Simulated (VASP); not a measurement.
Input of a VASP 6.6.1 run:

INCAR

```
SYSTEM = Ge
PREC = Accurate ; ENCUT = 500
EDIFF = 1E-6 ; ISMEAR = -1
SIGMA = 0.03 ; LREAL = .False.
LASPH = .True. ; NELM = 120
ALGO = Normal ; ISIF = 2
LWAVE = .False. ; LCHARG = .False.
GGA = PE ; NBANDS = 21
GGA_COMPAT = .False.
```

Contents of KPOINTS:

```
regular mesh
0
Gamma
  10 10 10
  0 0 0
```

The input POSCAR:

```
Ge
1.0
    0.0000000000      2.8859759802      2.8859759802
    2.8859759802      0.0000000000      2.8859759802
    2.8859759802      2.8859759802      0.0000000000
Ge
2
Direct
    0.5000000000      0.5000000000      0.5000000000
    0.7500000000      0.7500000000      0.7500000000
```

Potentials or basis: VASP PAW PBE potentials, release 64 (Ge_d).

Command:

```bash
$ cat potpaw_PBE.64/Ge_d/POTCAR > POTCAR
$ mpirun -np 1 vasp_std > vasp.out
```

Problem. What does it give for the pressure?

Solution. -0.5 GPa.

Problem. What does it give for the band gap on the k mesh?

Solution. Zero (filled and empty bands touch).

Caveat: semilocal functionals underestimate gaps, and a narrow one can read as zero.

The PBE single point behind this (2 atoms in its input) took 60 s of wall time on one MPI rank of Intel Xeon (Emerald Rapids). The host was shared, so the time is rough.
